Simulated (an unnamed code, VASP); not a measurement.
## AlGaN2: VASP beside the unnamed code

```
Al Ga N
1.0
     3.14873    0.00000    0.00000
     0.00000    3.14873    0.00000
     0.00000    0.00000    4.43797
Al Ga N
1 1 2
Direct
  0.50000 0.50000 0.50000
  0.00000 0.00000 0.00000
  0.50000 0.00000 0.73912
  0.00000 0.50000 0.26088
```

Alike in both runs: task single point; functional r2SCAN; k mesh 8 × 8 × 6; occupations gaussian, width 0.02 eV; no spin polarisation.

|  | VASP | unnamed code |
| --- | --- | --- |
| version | VASP 6.6.1 | unnamed code |
| potentials or method | VASP PAW PBE potentials, release 64 (Al, Ga_d, N) | scalar-relativistic, plane waves, PAW |
| plane-wave cutoff (eV) | 520 | 500 |
| valence electrons in the cell | 26 | 26 |

|  | VASP | unnamed code | unnamed code less VASP |
| --- | --- | --- | --- |
| gap on the k mesh at the Fermi level (eV) | 3.30 | 3.29 | -0.009 |
| least direct gap on the mesh (eV) | 3.30 | 3.29 | -0.009 |
| pressure (GPa) | -1.7 | -2.0 | -0.28 |
| rms of the force components (eV/Å) | 0.037 | 0.001 | -0.0367 |

VASP's potentials were made for PBE, not for r2SCAN. Atom by atom the forces differ by 0.037 eV/Å (rms over components).

Time and hardware:

- unnamed code: 9.8 s of wall time on 1 thread of an Intel Xeon 6975P-C (Granite Rapids), started by `dft run input.yaml --threads 1 --pin off --max-ram 2560MiB --backend cpu --events-out ev --progress --plain --runs-dir out`.

Each time is that of a single run on a shared host, so it is rough. A time includes anything else that the run computed. The unnamed code was a development build. These times show the scale of the cost.
